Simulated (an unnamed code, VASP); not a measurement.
## Two plane-wave programs on CdS

```
CELL_PARAMETERS angstrom
-0.13845 2.70040 2.70040
2.70040 -0.13845 2.70040
2.70040 2.70040 -0.13845
ATOMIC_POSITIONS crystal
Cd 0.00000 0.00000 0.00000
S 0.50000 0.50000 0.50000
```

Change from the starting cell: epitaxial_111 strain +4.1%.

Alike in both runs: task single point; functional r2SCAN; k mesh 8 × 8 × 8; occupations fermi-dirac, width 0.02 eV; no spin polarisation.

```csv
,VASP,unnamed code
version,VASP 6.6.1,unnamed code
potentials or method,"VASP PAW PBE potentials, release 64 (Cd_sv_GW, S)","plane waves, PAW"
plane-wave cutoff (eV),700,500
valence electrons in the cell,26,26
```

|  | VASP | unnamed code | unnamed code less VASP |
| --- | --- | --- | --- |
| pressure (GPa) | -3.5 | -3.4 | +0.07 |
| traceless stress, the component that is largest in VASP (GPa) | 1.70 | 1.70 | 0.000 |

VASP's potentials were made for PBE, not for r2SCAN. With one functional, cell and mesh, what is left measures potentials, basis and numerics.
